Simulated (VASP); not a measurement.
# Te2Mo (r.aso) in VASP: single point with PBEsol

Aim: the single point of Te2Mo (r.aso) with PBEsol.

All numbers are computed with VASP 6.6.1; they aren't measurements. Logs are shortened: lines on timing, memory, paths and dates and some standing lists are left out, and cuts for length are marked.

## (1) The cell of the first run

The cell holds a slab with vacuum, 3 atoms: a = 3.531 Å, b = 3.531 Å, c = 24.280 Å, α = 90.00°, β = 90.00°, γ = 120.00°.

## (2) Single point, PBEsol, non-collinear spin, zero start, spin-orbit coupling

The input, INCAR:

```
  PREC = Accurate
  ENCUT = 400
  EDIFF = 1E-6
  ISMEAR = 0
  SIGMA = 0.04
  LREAL = False
  LASPH = True
  NELM = 200
  ALGO = Normal
  ISIF = 2
  LWAVE = False
  LCHARG = False
  MAGMOM = 0 0 0 0 0 0 0 0 0
  LORBIT = 11
  LSORBIT = True
  GGA_COMPAT = False
  LORBMOM = True
  LMAXMIX = 4
  LDIPOL = True
  IDIPOL = 3
  DIPOL = 0.5 0.5 0.382
  GGA = PS
  NBANDS = 39
  NELMDL = -8
```

The input, KPOINTS:

```
regular mesh
0
Gamma
  12 12 1
```

The input, POSCAR:

```
Te2Mo
1.0
    3.5313596286      0.0000000000      0.0000000000
   -1.7656798143      3.0582471482      0.0000000000
    0.0000000000      0.0000000000     24.2800000000
Te Mo
2 1
Direct
    0.6666666667      0.3333333333      0.3083399058
    0.6666666667      0.3333333333      0.4564358549
    0.3333333333      0.6666666667      0.3823236090
```

Potentials or basis: VASP PAW PBE potentials, release 64 (Te, Mo_sv).

On the command line:

```bash
> cat potpaw_PBE.64/Te/POTCAR potpaw_PBE.64/Mo_sv/POTCAR > POTCAR
> mpirun -np 1 vasp_ncl > vasp.out
```

OUTCAR:

```text
PREC = Accurate
   ENCUT = 400
   EDIFF = 1E-6
   ISMEAR = 0
   LREAL = False
   LASPH = True
   NELM = 200
   ISIF = 2
   LORBIT = 11
   LSORBIT = True
   GGA = PS
   NELMDL = -8

 ion  position               nearest neighbor table
   1  0.667  0.333  0.308-   3 2.72   3 2.72   3 2.72   2 3.60
   2  0.667  0.333  0.456-   3 2.72   3 2.72   3 2.72   1 3.60
   3  0.333  0.667  0.382-   1 2.72   1 2.72   1 2.72   2 2.72   2 2.72   2 2.72

  LATTYP: Found a hexagonal cell.
 ALAT       =     3.5313596286
 C/A-ratio  =     6.8755387595

  Lattice vectors:

 A1 = (   3.5313596286,   0.0000000000,   0.0000000000)
 A2 = (  -1.7656798143,   3.0582471482,   0.0000000000)
 A3 = (   0.0000000000,   0.0000000000,  24.2800000000)

Analysis of symmetry for initial positions (statically):
=====================================================================
 Subroutine PRICEL returns:
 Original cell was already a primitive cell.

 Routine SETGRP: Setting up the symmetry group for a
 hexagonal supercell.

 Subroutine GETGRP returns: Found  6 space group operations
 (whereof  6 operations were pure point group operations)
 out of a pool of 24 trial point group operations.

The static configuration has the point symmetry C_3v.

Analysis of symmetry for dynamics (positions and initial velocities):
=====================================================================
 Subroutine PRICEL returns:
 Original cell was already a primitive cell.

 Routine SETGRP: Setting up the symmetry group for a
 hexagonal supercell.

 Subroutine GETGRP returns: Found  6 space group operations
 (whereof  6 operations were pure point group operations)
 out of a pool of 24 trial point group operations.

The dynamic configuration has the point symmetry C_3v.

Analysis of structural, dynamic, and magnetic symmetry:
=====================================================================
 Subroutine PRICEL returns:
 Original cell was already a primitive cell.

 Routine SETGRP: Setting up the symmetry group for a
 hexagonal supercell.

 Subroutine GETGRP returns: Found  6 space group operations
 (whereof  6 operations were pure point group operations)
 out of a pool of 24 trial point group operations.

The overall configuration has the point symmetry C_3v.

 Subroutine INISYM returns: Found  6 space group operations
 (whereof  6 operations are pure point group operations),
 and found     1 'primitive' translations

----------------------------------------------------------------------------------------

                                     Primitive cell

  volume of cell :     262.2184

  direct lattice vectors                    reciprocal lattice vectors
     3.531359629  0.000000000  0.000000000     0.283177049  0.163492346  0.000000000
    -1.765679814  3.058247148  0.000000000     0.000000000  0.326984691  0.000000000
     0.000000000  0.000000000 24.280000000     0.000000000  0.000000000  0.041186161

  length of vectors
     3.531359629  3.531359629 24.280000000     0.326984691  0.326984691  0.041186161

  position of ions in fractional coordinates (direct lattice)
     0.666666667  0.333333333  0.308339906
     0.666666667  0.333333333  0.456435855
     0.333333333  0.666666667  0.382323609

  ion indices of the primitive-cell ions
   primitive index   ion index
                 1           1
                 2           2
                 3           3

----------------------------------------------------------------------------------------

 KPOINTS: regular mesh

Automatic generation of k-mesh.
 Grid dimensions read from file:
 generate k-points for:   12   12    1

 Generating k-lattice:

  Cartesian coordinates                     Fractional coordinates (reciprocal lattice)
     0.023598087  0.013624362  0.000000000     0.083333333 -0.000000000  0.000000000
     0.000000000  0.027248724  0.000000000     0.000000000  0.083333333  0.000000000
[... 109 lines left out ...]
  ext. energy  EPLUGINS =         0.00000000
  ---------------------------------------------------
  free energy    TOTEN  =       -19.90339991 eV

  energy without entropy =      -19.90339991  energy(sigma->0) =      -19.90339991

 E-fermi :  -0.9542     XC(G=0):  -3.4733

 val. band max:       -1.1758009527   @ k =   0.3333   0.3333   0.0000
 cond. band min:      -0.1960340304   @ k =   0.3333   0.3333   0.0000
 fundamental gap:      0.9797669223
 Fermi energy:        -0.9542141506

 k-point     1 :       0.0000    0.0000    0.0000
  band No.  band energies     occupation
      1     -61.8425      1.00000
      2     -61.8425      1.00000
      3     -37.5839      1.00000
      4     -37.5839      1.00000
      5     -35.2055      1.00000
      6     -35.2055      1.00000
[... 973 lines left out ...]
     37       5.0326      0.00000
     38       5.0847      0.00000

 [... further k-points ...]

 [bands above 38 left out]

------------------------ aborting loop because EDIFF is reached ----------------------------------------

 vacuum level on the upper side and lower side of the slab       (xc-potential included)        -0.003         0.001

  FORCE on cell =-STRESS in cart. coord.  units (eV):
  Direction    XX          YY          ZZ          XY          YZ          ZX
  --------------------------------------------------------------------------------------
  -------------------------------------------------------------------------------------
  Total       -0.9956123     -0.9956123     -0.4303867      0.0000000      0.0000000      0.0000000
  in kB       -6.0832774     -6.0832774     -2.6296998      0.0000000      0.0000000      0.0000000
  external PRESSURE =      -4.9320848 kB  Pullay stress =       0.0000000 kB

 VOLUME and BASIS-vectors are now :
 -----------------------------------------------------------------------------
  energy-cutoff  :      400.00
  volume of cell :      262.22
      direct lattice vectors                 reciprocal lattice vectors
     3.531359629  0.000000000  0.000000000     0.283177049  0.163492346  0.000000000
    -1.765679814  3.058247148  0.000000000     0.000000000  0.326984691  0.000000000
     0.000000000  0.000000000 24.280000000     0.000000000  0.000000000  0.041186161

 POSITION                                       TOTAL-FORCE (eV/Angst)
 -----------------------------------------------------------------------------------
      1.76568      1.01942      7.48649        -0.000000      0.000000      0.074604
      1.76568      1.01942     11.08226        -0.000000     -0.000000     -0.107852
     -0.00000      2.03883      9.28282         0.000000      0.000000      0.033248
 -----------------------------------------------------------------------------------
    total drift:                                0.000000     -0.000000     -0.000498

  FREE ENERGIE OF THE ION-ELECTRON SYSTEM (eV)
  ---------------------------------------------------
  free  energy   TOTEN  =       -19.9033999119 eV

  energy  without entropy=      -19.9033999119  energy(sigma->0) =      -19.90339991

 vacuum level on the upper side and lower side of the slab         3.655         3.660

 orbital moment (x)

 # of ion     p       d       tot
 ----------------------------------------
  1         0.000   0.000   0.000
  2         0.000  -0.000  -0.000
  3         0.000   0.000   0.000
 ----------------------------------------
            0.000   0.000   0.000

 orbital moment (y)

 # of ion     p       d       tot
 ----------------------------------------
  1        -0.000  -0.000  -0.000
  2         0.000  -0.000   0.000
  3        -0.000  -0.000  -0.000
 ----------------------------------------
           -0.000  -0.000  -0.000

 orbital moment (z)

 # of ion     p       d       tot
 ----------------------------------------
  1         0.000   0.000   0.000
  2         0.000   0.000   0.000
  3         0.000   0.000   0.000
 ----------------------------------------
            0.000   0.000   0.000

 Spin-Orbit-Coupling matrix elements

 Ion:    1  E_soc:     -0.1994844
 l=   1
     0.0000000    -0.0331457    -0.0330538
    -0.0331457     0.0000000    -0.0331457
    -0.0330538    -0.0331457     0.0000000
 l=   2
     0.0000000    -0.0000257     0.0000000    -0.0000257    -0.0001526
    -0.0000257     0.0000000    -0.0000864     0.0000312    -0.0000257
     0.0000000    -0.0000864     0.0000000    -0.0000864     0.0000000
    -0.0000257     0.0000312    -0.0000864     0.0000000    -0.0000257
    -0.0001526    -0.0000257     0.0000000    -0.0000257     0.0000000
 l=   3
     0.0000000     0.0000000     0.0000000     0.0000000     0.0000000     0.0000000     0.0000000
     0.0000000     0.0000000     0.0000000     0.0000000     0.0000000     0.0000000     0.0000000
     0.0000000     0.0000000     0.0000000     0.0000000     0.0000000     0.0000000     0.0000000
     0.0000000     0.0000000     0.0000000     0.0000000     0.0000000     0.0000000     0.0000000
[... 29 lines left out ...]
 l=   2
     0.0000000    -0.0005267     0.0000000    -0.0005267    -0.0040838
    -0.0005267     0.0000000    -0.0021242    -0.0005639    -0.0005267
     0.0000000    -0.0021242     0.0000000    -0.0021242     0.0000000
    -0.0005267    -0.0005639    -0.0021242     0.0000000    -0.0005267
    -0.0040838    -0.0005267     0.0000000    -0.0005267     0.0000000
 l=   3
     0.0000000     0.0000000     0.0000000     0.0000000     0.0000000     0.0000000     0.0000000
     0.0000000     0.0000000     0.0000000     0.0000000     0.0000000     0.0000000     0.0000000
     0.0000000     0.0000000     0.0000000     0.0000000     0.0000000     0.0000000     0.0000000
     0.0000000     0.0000000     0.0000000     0.0000000     0.0000000     0.0000000     0.0000000
     0.0000000     0.0000000     0.0000000     0.0000000     0.0000000     0.0000000     0.0000000
     0.0000000     0.0000000     0.0000000     0.0000000     0.0000000     0.0000000     0.0000000
     0.0000000     0.0000000     0.0000000     0.0000000     0.0000000     0.0000000     0.0000000

 total charge

# of ion       s       p       d       tot
------------------------------------------
    1        1.383   1.980   0.061   3.424
    2        1.384   1.979   0.061   3.423
    3        2.256   6.148   3.987  12.391
--------------------------------------------------
tot          5.023  10.107   4.109  19.238

 magnetization (x)

# of ion       s       p       d       tot
------------------------------------------
    1       -0.000   0.000   0.000   0.000
    2        0.000   0.000   0.000   0.000
    3       -0.000  -0.000   0.000  -0.000
--------------------------------------------------
tot         -0.000   0.000   0.000   0.000

 magnetization (y)

# of ion       s       p       d       tot
------------------------------------------
    1        0.000  -0.000   0.000  -0.000
    2        0.000   0.000   0.000   0.000
    3        0.000  -0.000   0.000  -0.000
--------------------------------------------------
tot          0.000  -0.000   0.000  -0.000

 magnetization (z)

# of ion       s       p       d       tot
------------------------------------------
    1       -0.000  -0.000   0.000  -0.000
    2       -0.000   0.000  -0.000   0.000
    3        0.000   0.000  -0.000  -0.000
--------------------------------------------------
tot          0.000   0.000  -0.000  -0.000
```

Run time: 7 min. Hardware: 1 thread of Intel Xeon 6975P-C (Granite Rapids), shared host; peak memory 0.82 GiB.

Results:

* Free energy: -19.9034 eV
* Largest force: 0.108 eV/Å
* Net moment: 0.00 μB per cell
* Valence electrons inside the program's atomic spheres: Te 3.42; Mo 12.39

Forces in eV/Å, atoms in the order of the input:
```
Te   0.000  0.000  0.075
Te   0.000  0.000 -0.108
Mo   0.000  0.000  0.033
```

Moments on the atoms (μB; x, y, z):
```
Te  0.00 0.00 0.00
Te  0.00 0.00 0.00
Mo  0.00 0.00 0.00
```

Caveat: the PAW data sets were made with another functional, which shifts forces and pressure a little.
